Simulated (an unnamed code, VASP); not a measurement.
**Two plane-wave programs on GaN**

```xyz
6
Lattice="2.2742 -2.2742 0.0000 2.2742 0.0000 -2.2742 7.9598 2.8428 2.8428" Properties=species:S:1:pos:R:3 pbc="T T T"
Ga    5.8753    1.3268    3.6010
Ga    3.6010    1.3268    1.3268
Ga    3.6010   -0.9474   -0.9474
N     7.0124    2.4639    2.4639
N     4.7381    0.1897    2.4639
N     2.4639    0.1897    0.1897
```

Alike in both runs: task single point; functional PBE; k mesh 10 × 10 × 4; occupations gaussian, width 0.05 eV; no spin polarisation.

|  | VASP | unnamed code |
| --- | --- | --- |
| version | VASP 6.6.1 | unnamed code |
| potentials or method | VASP PAW PBE potentials, release 64 (Ga_d, N), cutoff 520 eV | scalar-relativistic, plane waves, PAW |
| valence electrons in the cell | 54 | 54 |

```tsv
	VASP	unnamed code	unnamed code less VASP
gap on the k mesh at the Fermi level (eV)	0.96	0.96	-0.003
least direct gap on the mesh (eV)	0.96	0.96	-0.003
pressure (GPa)	-2.3	-2.4	-0.12
traceless stress, the component that is largest in VASP (GPa)	3.32	3.34	+0.026
rms of the force components (eV/Å)	0.330	0.331	+0.0011
```

Atom by atom the forces differ by 0.002 eV/Å (rms over components). With one functional, cell and mesh, what is left measures potentials, basis and numerics.

Time and hardware:

- unnamed code: 9.6 s of wall time on 2 threads of an Arm Neoverse V2, started by `dft run input.yaml --threads 2 --pin off --max-ram 5120MiB --backend cpu --events-out ev --progress --plain --runs-dir out`.

Each run was timed once on a host shared with other jobs, which can slow it. A run may also have computed things that aren't shown. The unnamed code was a development build.
